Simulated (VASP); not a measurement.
Input of a VASP 6.6.1 run:

INCAR

```
PREC = Accurate
ENCUT = 600
EDIFF = 1E-6
ISMEAR = 0
SIGMA = 0.02
LREAL = False
LASPH = True
NELM = 120
ALGO = Normal
ISIF = 2
LWAVE = False
LCHARG = False
GGA = PE
IVDW = 12
NBANDS = 15
GGA_COMPAT = False
```

File KPOINTS:

```
regular mesh
0
Gamma
  6 6 4
```

Contents of POSCAR:

```
MgI2
1.0
    4.1554456634      0.0000000000      0.0000000000
   -2.0777228317      3.5987215086      0.0000000000
    0.0000000000      0.0000000000      6.9467516812
Mg I
1 2
Direct
    0.0000000000      0.0000000000      0.0000000000
    0.3333333333      0.6666666667      0.2408631235
    0.6666666667      0.3333333333      0.7591368765
```

Potentials or basis: VASP PAW PBE potentials, release 64 (Mg, I).

The run is started by

```console
$ cat potpaw_PBE.64/Mg/POTCAR potpaw_PBE.64/I/POTCAR > POTCAR
$ mpirun -np 1 vasp_std > vasp.out
```

(1) Estimate the pressure.

(2) Estimate the band gap on the k mesh.

(3) Predict the dispersion energy per atom.

Answers

(1) -0.5 GPa.

(2) 3.56 eV (least direct gap 3.72 eV).

(3) -0.305 eV.

Caveat: spin-orbit coupling is left out, which moves the levels of the heavy elements.

Cost: the PBE+D3(BJ) single point behind this (3 atoms in its input) took 69 s of wall time on one MPI rank of Intel Xeon 8481C. The host was shared, so the time is rough.
